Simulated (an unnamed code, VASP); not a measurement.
**One calculation of WSe2, two programs**

File INCAR:

```
SYSTEM = WSe2
ALGO     = Normal         ! electronic algorithm
DIPOL    = 0.5 0.5 0.374
EDIFF    = 1E-6           ! SCF threshold, eV
ENCUT    = 400            ! plane-wave cutoff, eV
GGA_COMPAT= .False.      
IDIPOL   = 3            
ISIF     = 2              ! what is computed and relaxed
ISMEAR   = 0              ! smearing method
LASPH    = .True.         ! aspherical terms in the spheres
LCHARG   = .True.         ! write CHGCAR
LDIPOL   = .True.       
LELF     = .True.         ! ELF
LREAL    = .False.        ! projectors in reciprocal space
LVACPOTAV= .True.       
LVHAR    = .True.       
LWAVE    = .False.        ! write WAVECAR
NBANDS   = 20             ! bands
NELM     = 120            ! most SCF steps
NELMDL   = -8           
PREC     = Accurate       ! precision mode
SIGMA    = 0.04           ! smearing width, eV
```

KPOINTS

```
k-points
0
Gamma
  12 12 1
  0 0 0
```

POSCAR

```
WSe2
1.0
    3.2142827939      0.0000000000      0.0000000000
   -1.6071413970      2.7836505545      0.0000000000
    0.0000000000      0.0000000000     24.5600000000
Se W
2 1
Direct
    0.6666666667      0.3333333333      0.3061343694
    0.6666666667      0.3333333333      0.4428751203
    0.3333333333      0.6666666667      0.3744318586
```

Input for the unnamed code:

```yaml
crystal:
  lattice:
    - [3.2142827737, 0.0, 0.0]
    - [-1.6071413868, 2.783650537, 0.0]
    - [0.0, 0.0, 24.56]
  atoms:
    - { symbol: Se, position: [0.6666666667, 0.3333333333, 0.3061343679] }
    - { symbol: W, position: [0.3333333333, 0.6666666667, 0.3744318573] }
    - { symbol: Se, position: [0.6666666667, 0.3333333333, 0.4428751194] }
basis:
  ecutwfc: 420
kpoints:
  mp_grid: { grid: [12, 12, 1] }
hamiltonian:
  xc: lda
  pseudopotentials: { kind: paw, paw: { folder: soft_1 } }
scf:
  occupations: { method: gaussian, width: 0.04 }
  n_extra_bands: 7
  max_iter: 160
output:
  forces: true
  eigenvalues: true
  write_density: true
  write_potential: true
  elf: true
  volumetric_format: npy
efield:
  axis: 3
  dipole_correction: true
```

Alike in both runs: task single point; functional LDA; k mesh 12 × 12 × 1; occupations gaussian, width 0.04 eV; no spin polarisation.

```csv
,VASP,unnamed code
version,VASP 6.6.1,unnamed code
potentials or method,"VASP PAW LDA potentials, release 64 (Se, W_sv), cutoff 400 eV","scalar-relativistic, plane waves, PAW"
valence electrons in the cell,26,46
```

|  | VASP | unnamed code | unnamed code less VASP |
| --- | --- | --- | --- |
| gap on the k mesh at the Fermi level (eV) | 1.63 | 1.63 | -0.006 |
| least direct gap on the mesh (eV) | 1.90 | 1.90 | -0.003 |
| rms of the force components (eV/Å) | 0.045 | 0.026 | -0.0192 |

LDA's correlation is that of Perdew and Zunger in VASP and of Perdew and Wang (1992) in the unnamed code. VASP's potentials hold 26 valence electrons a cell and the unnamed code's 46, so a difference there can come from the potentials and not from the codes. The unnamed code's warnings: xc potential rough in thin density.

Spin-orbit coupling is off throughout.

Cost of the runs:

|  | unnamed code | VASP |
| --- | --- | --- |
| wall time | 15 s | not given |
| run on | 2 threads | 1 core |
| processor | Intel Xeon Platinum 8259CL (Skylake/Cascade Lake) | Intel Xeon 8259CL |
| launch command | `dft run input.yaml --threads 2 --pin off --max-ram 5120MiB --backend cpu --events-out ev --progress --plain --runs-dir out` | `mpirun -np 1 vasp_std > vasp.out` |

Each time is that of a single run on a host shared with other jobs, which can slow it. A time includes anything else that the run computed. The unnamed code was a development build. These times show the scale of the cost.
